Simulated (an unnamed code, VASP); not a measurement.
# BeCo: VASP beside the unnamed code

INCAR

```
PREC     = Accurate       # precision mode
ENCUT    = 600            # plane-wave cutoff, eV
EDIFF    = 1E-7           # SCF threshold, eV
ISMEAR   = 0              # smearing method
SIGMA    = 0.1            # smearing width, eV
LREAL    = False          # projectors in reciprocal space
LASPH    = True           # aspherical terms in the spheres
NELM     = 150            # most SCF steps
ALGO     = Normal         # electronic algorithm
ISIF     = 3              # what is computed and relaxed
LWAVE    = False          # write WAVECAR
LCHARG   = False          # write CHGCAR
ISPIN    = 2              # spin polarisation
MAGMOM   = 0 0.47         # initial moments
LORBIT   = 11             # projections on sites
LMAXMIX  = 4              # l up to which the mixer works
GGA      = CA             # functional
IBRION   = 2              # ionic algorithm
NSW      = 70             # ionic steps
EDIFFG   = -0.005         # ionic threshold
```

The input KPOINTS:

```
Automatic mesh
0
Gamma
  16 16 16
```

The input POSCAR:

```
BeCo
1.0
    2.5928034404      0.0000000000      0.0000000000
    0.0000000000      2.5928034404      0.0000000000
    0.0000000000      0.0000000000      2.5928034404
Be Co
1 1
Direct
    0.0000000000      0.0000000000      0.0000000000
    0.5000000000      0.5000000000      0.5000000000
```

Input for the unnamed code:

```yaml
crystal:
  lattice:
    - [2.5928034404, 0.0, 0.0]
    - [0.0, 2.5928034404, 0.0]
    - [0.0, 0.0, 2.5928034404]
  atoms:
    - { symbol: Be, position: [0.0, 0.0, 0.0] }
    - { symbol: Co, position: [0.5, 0.5, 0.5], spin: 0.47 }
basis:
  ecutwfc: 420
kpoints:
  mp_grid: { grid: [16, 16, 16] }
hamiltonian:
  xc: lda
scf:
  occupations: { method: gaussian, width: 0.1 }
output:
  forces: true
  stress: true
  eigenvalues: true
  populations: true
magnetization:
  spin_polarized: true
relax:
  adjacent_minimum: "off"
  f_tol: 0.005
  max_steps: 50
  cell: { stress_tol: 0.05 }
```

Alike in both runs: task relaxation of cell and atoms; functional LDA; k mesh 16 × 16 × 16; occupations gaussian, width 0.1 eV; collinear spin.

|  | VASP | unnamed code |
| --- | --- | --- |
| version | VASP 6.6.1 | unnamed code |
| potentials or method | VASP PAW LDA potentials, release 64 (Be, Co) | scalar-relativistic, plane waves, PAW |
| plane-wave cutoff (eV) | 600 | 420 |
| valence electrons in the cell | 11 | 19 |

The unnamed code gave:

| Quantity | Value |
| --- | --- |
| gap on the k mesh at the Fermi level, each at its own relaxed structure (eV) | none |
| net moment per atom (μB) | 0.17 |
| size of the moment on the site where the two differ most (μB) | 0.36 |
| relaxed volume (Å³/atom) | 8.17 |
| relaxed length of the cell vector where the two differ most in proportion (Å) | 2.538 |

Problem. Which values does VASP return?

Solution. gap on the k mesh at the Fermi level, each at its own relaxed structure (eV): none; net moment per atom (μB): 0.15; size of the moment on the site where the two differ most (μB): 0.31; relaxed volume (Å³/atom): 8.18; relaxed length of the cell vector where the two differ most in proportion (Å): 2.539.

LDA's correlation is that of Perdew and Zunger in VASP and of Perdew and Wang (1992) in the unnamed code. Site moments also hang on the region over which each program counts them. A gap of «none» marks a metal or a gap that the smearing closes. VASP's potentials hold 11 valence electrons a cell and the unnamed code's 19, so a difference there can come from the potentials and not from the codes.

Run times:

|  | VASP | unnamed code |
| --- | --- | --- |
| wall time | not given | 62 s |
| run on | 1 core | 1 thread |
| processor | AMD EPYC 9R45 (Zen 5) | not recorded |
| launch command | `mpirun -np 1 vasp_std > vasp.out` | `dft run input.yaml --threads 1 --pin off --max-ram 2560MiB --backend cpu --events-out ev --progress --plain --runs-dir out` |

Each run was timed once on a host shared with other jobs, which can slow it. The unnamed code's time covers its whole relaxation, of 7 steps. The unnamed code was a development build.
